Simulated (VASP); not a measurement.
# LiS4 (P4/mmm) in VASP: a series of runs

LiS4 is run at these levels: PBE; tasks: single point, relaxation of cell and atoms.

Everything below comes from runs of VASP 6.6.1. Logs are shortened: lines on timing, memory, paths and dates and some standing lists are left out, and cuts for length are marked.

### 1 The cell of the first run

Symmetry: P4/mmm, No. 123, tetragonal system. Conventional cell: a = 5.008 Å, b = 5.008 Å, c = 3.903 Å, α = 90.00°, β = 90.00°, γ = 90.00°. Within 3.7 Å of Li (site symmetry 4/mmm) lie 8 S at 2.77 Å. Within 2.9 Å of S (site symmetry m2m) lie 4 S at 2.23 to 2.78 Å and 2 Li at 2.77 Å.

The cell was built from a structure type or drawn by symmetry, and may not be a known phase.

### 2 Single point, PBE

Input file INCAR:

```
PREC = Accurate
ENCUT = 520
EDIFF = 1E-7
ISMEAR = 0
SIGMA = 0.1
LREAL = F
LASPH = T
NELM = 100
ALGO = Normal
ISIF = 2
LWAVE = F
LCHARG = F
GGA = PE
NBANDS = 22
```

Input file KPOINTS:

```
Automatic mesh
0
Gamma
  8 8 10
```

Input file POSCAR:

```
LiS4
1.0
    5.0077825265      0.0000000000      0.0000000000
    0.0000000000      5.0077825265      0.0000000000
    0.0000000000      0.0000000000      3.9029735990
Li S
1 4
Direct
    0.0000000000      0.0000000000      0.0000000000
    0.2777082298      0.2777082298      0.5000000000
    0.7222917702      0.7222917702      0.5000000000
    0.7222917702      0.2777082298      0.5000000000
    0.2777082298      0.7222917702      0.5000000000
```

Potentials or basis: VASP PAW PBE potentials, release 64 (Li_sv, S).

On the command line:

```console
$ cat potpaw_PBE.64/Li_sv/POTCAR potpaw_PBE.64/S/POTCAR > POTCAR
$ mpirun -np 1 vasp_std > vasp.out
```

OUTCAR:

```text
PREC = Accurate
   ENCUT = 520
   EDIFF = 1E-7
   ISMEAR = 0
   LREAL = F
   LASPH = T
   NELM = 100
   ISIF = 2
   GGA = PE

 ion  position               nearest neighbor table
   1  0.000  0.000  0.000-
   2  0.278  0.278  0.500-   4 2.23   5 2.23   5 2.78   4 2.78
   3  0.722  0.722  0.500-   4 2.23   5 2.23   5 2.78   4 2.78
   4  0.722  0.278  0.500-   2 2.23   3 2.23   2 2.78   3 2.78
   5  0.278  0.722  0.500-   2 2.23   3 2.23   2 2.78   3 2.78

  LATTYP: Found a simple tetragonal cell.
 ALAT       =     5.0077825265
 C/A-ratio  =     0.7793816082

  Lattice vectors:

 A1 = (   5.0077825265,   0.0000000000,   0.0000000000)
 A2 = (   0.0000000000,   5.0077825265,   0.0000000000)
 A3 = (   0.0000000000,   0.0000000000,   3.9029735990)

Analysis of symmetry for initial positions (statically):
=====================================================================
 Subroutine PRICEL returns:
 Original cell was already a primitive cell.

 Routine SETGRP: Setting up the symmetry group for a
 simple tetragonal supercell.

 Subroutine GETGRP returns: Found 16 space group operations
 (whereof 16 operations were pure point group operations)
 out of a pool of 16 trial point group operations.

The static configuration has the point symmetry D_4h.

Analysis of symmetry for dynamics (positions and initial velocities):
=====================================================================
 Subroutine PRICEL returns:
 Original cell was already a primitive cell.

 Routine SETGRP: Setting up the symmetry group for a
 simple tetragonal supercell.

 Subroutine GETGRP returns: Found 16 space group operations
 (whereof 16 operations were pure point group operations)
 out of a pool of 16 trial point group operations.

The dynamic configuration has the point symmetry D_4h.

 Subroutine INISYM returns: Found 16 space group operations
 (whereof 16 operations are pure point group operations),
 and found     1 'primitive' translations

----------------------------------------------------------------------------------------

                                     Primitive cell

  volume of cell :      97.8783

  direct lattice vectors                    reciprocal lattice vectors
     5.007782526  0.000000000  0.000000000     0.199689183  0.000000000  0.000000000
     0.000000000  5.007782526  0.000000000     0.000000000  0.199689183  0.000000000
     0.000000000  0.000000000  3.902973599     0.000000000  0.000000000  0.256214902

  length of vectors
     5.007782526  5.007782526  3.902973599     0.199689183  0.199689183  0.256214902

  position of ions in fractional coordinates (direct lattice)
     0.000000000  0.000000000  0.000000000
     0.277708230  0.277708230  0.500000000
     0.722291770  0.722291770  0.500000000
     0.722291770  0.277708230  0.500000000
     0.277708230  0.722291770  0.500000000

  ion indices of the primitive-cell ions
   primitive index   ion index
                 1           1
                 2           2
                 3           3
                 4           4
                 5           5

----------------------------------------------------------------------------------------

 KPOINTS: Automatic mesh

Automatic generation of k-mesh.
 Grid dimensions read from file:
 generate k-points for:    8    8   10

 Generating k-lattice:

  Cartesian coordinates                     Fractional coordinates (reciprocal lattice)
     0.024961148  0.000000000  0.000000000     0.125000000  0.000000000  0.000000000
     0.000000000  0.024961148  0.000000000     0.000000000  0.125000000  0.000000000
     0.000000000  0.000000000  0.025621490     0.000000000  0.000000000  0.100000000

  Length of vectors
     0.024961148  0.024961148  0.025621490

  Shift w.r.t. Gamma in fractional coordinates (k-lattice)
     0.000000000  0.000000000  0.000000000

 Subroutine IBZKPT returns following result:
 ===========================================

 Found     90 irreducible k-points:

 Following reciprocal coordinates:
            Coordinates               Weight
  0.000000  0.000000  0.000000      1.000000
  0.125000  0.000000  0.000000      4.000000
  0.250000  0.000000  0.000000      4.000000
  0.375000  0.000000  0.000000      4.000000
  0.500000  0.000000  0.000000      2.000000
  0.125000  0.125000  0.000000      4.000000
[... 16 lines left out ...]
  0.375000  0.125000  0.100000     16.000000
  0.500000  0.125000  0.100000      8.000000
 [... further k-points ...]
   k-points           NKPTS =     90   k-points in BZ     NKDIM =     90   number of bands    NBANDS=     22
   number of dos      NEDOS =    301   number of ions     NIONS =      5
   total plane-waves  NPLWV =  48000
   dimension x,y,z NGX =    40 NGY =   40 NGZ =   30
   dimension x,y,z NGXF=    80 NGYF=   80 NGZF=   60
   ions per type =               1   4
   NGX,Y,Z   is equivalent  to a cutoff of  13.28, 13.28, 12.78 a.u.
   NGXF,Y,Z  is equivalent  to a cutoff of  26.56, 26.56, 25.56 a.u.
 SYSTEM =  unknown system
   PREC   = accura    normal or accurate (medium, high low for compatibility)
   ISTART =      0    job   : 0-new  1-cont  2-samecut
   ICHARG =      2    charge: 1-file 2-atom 10-const
   ISPIN  =      1    spin polarized calculation?
   LNONCOLLINEAR =      F non collinear calculations
   LSORBIT =      F    spin-orbit coupling
   LASPH  =      T    aspherical Exc in radial PAW
   ENCUT  =  520.0 eV  38.22 Ry    6.18 a.u.   9.31  9.31  7.26*2*pi/ulx,y,z
   NELM   =    100;   NELMIN=  2; NELMDL= -5     # of ELM steps
   EDIFF  = 0.1E-06   stopping-criterion for ELM
   LREAL  =      F    real-space projection
   EDIFFG = 0.1E-05   stopping-criterion for IOM
   NSW    =      0    number of steps for IOM
   IBRION =     -1    ionic relax: 0-MD 1-quasi-New 2-CG
   NFREE  =      0    steps in history (QN), initial steepest desc. (CG)
   ISIF   =      2    stress and relaxation
   ISYM   =      2    0-nonsym 1-usesym 2-fastsym
   POTIM  = 0.5000    time-step for ionic-motion
   TEBEG  =    0.0;   TEEND  =   0.0 temperature during run
   PSTRESS=    0.0 pullay stress
   NELECT =      27.0000    total number of electrons
   NUPDOWN=      -1.0000    fix difference up-down
   EMIN   =  10.00;   EMAX   =-10.00  energy-range for DOS
   EFERMI =   0.00;   METHOD = LEGACY
   ISMEAR =     0;   SIGMA  =   0.10  broadening in eV -4-tet -1-fermi 0-gaus
   EFERMI_NEDOS =   21; number of points for ismear=-14 and -15
   IALGO  =     38    algorithm
   IMIX   =      4    mixing-type and parameters
     AMIX     =   0.40;   BMIX     =  1.00
     AMIX_MAG =   1.60;   BMIX_MAG =  1.00
  volume/ion in A,a.u.               =      19.58       132.10
  Fermi-wavevector in a.u.,A,eV,Ry     =   1.065697  2.013876 15.452286  1.135711
  Thomas-Fermi vector in A             =   2.201258
   LORBIT       =      0    0 simple, 1 ext, 2 COOP (PROOUT), +10 PAW based schemes
   GGA     = PE    functional components
   LHFCALC =     F    Hartree Fock is set to
   AEXX    =    0.0000 exact exchange contribution
   IVDW    =     0    specifies the selected vdW correction
   LEPSILON=     F    determine dielectric tensor
   LRPA    =     F    only Hartree local field effects (RPA)
 non-spin polarized calculation
 Gauss-broadening in eV      SIGMA  =   0.10
  energy-cutoff  :      520.00
  volume of cell :       97.88
 maximum number of plane-waves:      2678
 NGX is ok and might be reduce to    40
   NGX = 19   NGY = 19   NGZ = 15

 number of electron      27.0000004 magnetization

 Free energy of the ion-electron system (eV)
  ---------------------------------------------------
  ext. energy  EPLUGINS =         0.00000000
  ---------------------------------------------------
  free energy    TOTEN  =       -18.95714610 eV

  energy without entropy =      -18.94830375  energy(sigma->0) =      -18.95272492

 E-fermi :   4.2192     XC(G=0):  -9.0320

 val. band max:        4.2083170890   @ k =   0.2500   0.2500   0.1000
 cond. band min:       4.2252943460   @ k =   0.1250   0.0000   0.4000
 fundamental gap:      0.0169772570
 Fermi energy:         4.2191925107

 k-point     1 :       0.0000    0.0000    0.0000
  band No.  band energies     occupation
      1     -42.1435      2.00000
      2     -12.5321      2.00000
      3      -8.8597      2.00000
      4      -8.8597      2.00000
      5      -4.8020      2.00000
      6      -3.6181      2.00000
[... 14 lines left out ...]
     21      10.9823      0.00000
     22      10.9824      0.00000

 k-point     2 :       0.1250    0.0000    0.0000
  band No.  band energies     occupation
      1     -42.1435      2.00000
      2     -12.4760      2.00000
      3      -9.0657      2.00000
      4      -8.8045      2.00000
      5      -5.0625      2.00000
      6      -3.5022      2.00000
[... 14 lines left out ...]
     21      10.5947      0.00000
     22      11.0625      0.00000

 k-point     3 :       0.2500    0.0000    0.0000
  band No.  band energies     occupation
      1     -42.1435      2.00000
      2     -12.3212      2.00000
      3      -9.5306      2.00000
      4      -8.6534      2.00000
      5      -5.6076      2.00000
      6      -3.3386      2.00000
[... 14 lines left out ...]
     21      10.1248      0.00000
     22      11.2822      0.00000

 k-point     4 :       0.3750    0.0000    0.0000
  band No.  band energies     occupation
      1     -42.1435      2.00000
      2     -12.1245      2.00000
      3      -9.9874      2.00000
      4      -8.4640      2.00000
      5      -6.1072      2.00000
      6      -3.1352      2.00000
[... 14 lines left out ...]
     21      10.6712      0.00000
     22      11.5837      0.00000

 k-point     5 :       0.5000    0.0000    0.0000
  band No.  band energies     occupation
      1     -42.1435      2.00000
      2     -12.0216      2.00000
      3     -10.1874      2.00000
      4      -8.3669      2.00000
      5      -6.3170      2.00000
      6      -3.0219      2.00000
[... 417 lines left out ...]
 k-point    22 :       0.2500    0.1250    0.1000
  band No.  band energies     occupation
      1     -42.1435      2.00000
      2     -12.2521      2.00000
      3      -9.4605      2.00000
      4      -8.8442      2.00000
      5      -5.8386      2.00000
      6      -2.9703      2.00000
[... 14 lines left out ...]
     21      10.1824      0.00000
     22      11.2468      0.00000

 k-point    23 :       0.3750    0.1250    0.1000
  band No.  band energies     occupation
      1     -42.1434      2.00000
      2     -12.0560      2.00000
      3      -9.9162      2.00000
      4      -8.6529      2.00000
      5      -6.3344      2.00000
      6      -2.7714      2.00000
[... 14 lines left out ...]
     21      10.6738      0.00000
     22      11.5740      0.00000

 k-point    24 :       0.5000    0.1250    0.1000
  band No.  band energies     occupation
      1     -42.1434      2.00000
      2     -11.9535      2.00000
      3     -10.1156      2.00000
      4      -8.5543      2.00000
      5      -6.5438      2.00000
      6      -2.6623      2.00000
[... 14 lines left out ...]
     21      11.2373      0.00000
     22      11.5510      0.00000

 [... further k-points ...]
[... 5 lines left out ...]
  --------------------------------------------------------------------------------------
  -------------------------------------------------------------------------------------
  Total       -0.2217842     -0.2217842     -0.0353959      0.0000000     -0.0000000      0.0000000
  in kB       -3.6304015     -3.6304015     -0.5793978      0.0000000     -0.0000000      0.0000000
  external PRESSURE =      -2.6134003 kB  Pullay stress =       0.0000000 kB

 VOLUME and BASIS-vectors are now :
 -----------------------------------------------------------------------------
  energy-cutoff  :      520.00
  volume of cell :       97.88
      direct lattice vectors                 reciprocal lattice vectors
     5.007782526  0.000000000  0.000000000     0.199689183  0.000000000  0.000000000
     0.000000000  5.007782526  0.000000000     0.000000000  0.199689183  0.000000000
     0.000000000  0.000000000  3.902973599     0.000000000  0.000000000  0.256214902

 POSITION                                       TOTAL-FORCE (eV/Angst)
 -----------------------------------------------------------------------------------
      0.00000      0.00000      0.00000         0.000000      0.000000      0.000000
      1.39070      1.39070      1.95149         0.048895      0.048895     -0.000000
      3.61708      3.61708      1.95149        -0.048895     -0.048895      0.000000
      3.61708      1.39070      1.95149        -0.048895      0.048895     -0.000000
      1.39070      3.61708      1.95149         0.048895     -0.048895      0.000000
 -----------------------------------------------------------------------------------
    total drift:                                0.000000      0.000000      0.000000

  FREE ENERGIE OF THE ION-ELECTRON SYSTEM (eV)
  ---------------------------------------------------
  free  energy   TOTEN  =       -18.9571460959 eV

  energy  without entropy=      -18.9483037502  energy(sigma->0) =      -18.95272492
```

It took 65 s on 1 thread of Intel Xeon 6975P-C (Granite Rapids), shared host; peak memory 0.29 GiB.

Results:

```yaml
Free_energy: -18.9571 eV
Largest_force: 0.069 eV/Å
Band_gap_on_the_k_mesh: zero (an odd number of electrons rules out a gap without spin polarisation)
```

Forces in eV/Å, atoms in the order of the input:
```
Li   0.000  0.000  0.000
S    0.049  0.049  0.000
S   -0.049 -0.049  0.000
S   -0.049  0.049  0.000
S    0.049 -0.049  0.000
```

Levels at points of the mesh, in eV from the Fermi level:
```tsv
k point	band 10	band 11	band 12	band 13	band 14	band 15	band 16	band 17	band 18	band 19
(0.00, 0.00, 0.00)	-4.32	-1.50	-1.50	1.00	3.05	3.13	3.13	3.36	5.20	5.25
(0.50, 0.00, 0.00)	-2.67	-1.86	-1.79	-1.00	0.11	1.18	3.54	3.90	4.70	4.71
(0.50, 0.50, 0.00)	-3.06	-1.99	-1.99	-1.15	-0.95	-0.95	-0.23	0.37	5.18	5.18
(0.00, 0.00, 0.50)	-4.84	-2.81	-2.81	0.10	3.21	3.21	3.34	3.52	3.94	5.25
(0.50, 0.00, 0.50)	-4.14	-2.08	-1.76	-1.62	-1.27	1.36	3.60	4.15	4.80	5.48
(0.50, 0.50, 0.50)	-3.31	-2.88	-2.88	-2.47	-0.76	-0.76	-0.07	0.35	7.35	7.35
```

Caveat: the cutoff is under 1.25 times the usual one of these potentials, so pressure, stress and relaxed cells hold a basis-set (Pulay) error.

[end of part 1 of 3]
